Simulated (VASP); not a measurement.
Here is a VASP 6.6.1 calculation.

The input INCAR:

```
SYSTEM = SnSeO
ALGO = Normal
DIPOL = 0.5 0.5 0.500
EDIFF = 1E-7
EDIFFG = -0.005
ENCUT = 700
GGA = PE
GGA_COMPAT = .False.
IBRION = 2
IDIPOL = 3
ISIF = 3
ISMEAR = -1
LASPH = .True.
LATTICE_CONSTRAINTS = .TRUE. .TRUE. .FALSE.
LCHARG = .False.
LDIPOL = .True.
LREAL = .False.
LWAVE = .False.
NELM = 120
NELMDL = -8
NELMIN = 4
NSW = 80
PREC = Accurate
SIGMA = 0.02
```

The input KPOINTS:

```
k-points
0
Gamma
  12 12 1
  0 0 0
```

The input POSCAR:

```
SnSeO
1.0
    3.3834758900      0.0000000000      0.0000000000
   -1.6917379450      2.9301760738      0.0000000000
    0.0000000000      0.0000000000     18.0000000000
Sn O Se
1 1 1
Direct
    0.0000000000      0.0000000000      0.5000000000
    0.3333333333      0.6666666667      0.5763797179
    0.6666666667      0.3333333333      0.4236202821
```

Potentials or basis: VASP PAW PBE potentials, release 64 (Sn_d, O, Se).

The run is started by

```console
$ cat potpaw_PBE.64/Sn_d/POTCAR potpaw_PBE.64/O/POTCAR potpaw_PBE.64/Se/POTCAR > POTCAR
$ mpirun -np 1 vasp_std > vasp.out
```

(1) What does it give for the space group after relaxing (to 0.1 Å)?

(2) Predict the relaxed cell.

(3) What does it give for the band gap on the k mesh?

Results:

(1) P3m1 (No. 156).

(2) a = 3.551 Å, b = 3.551 Å, c = 18.000 Å, α = 90.00°, β = 90.00°, γ = 120.00°.

(3) zero (filled and empty bands touch).

Caveat: the relaxation moved the vacuum too, so the length across it says nothing of the material; spin-orbit coupling is left out, which moves the levels of the heavy elements.

The PBE cell relaxation behind this (3 atoms in its input) took 18 min of wall time on one MPI rank of AMD EPYC 9R45 (Zen 5). The host was shared, so the time is rough.
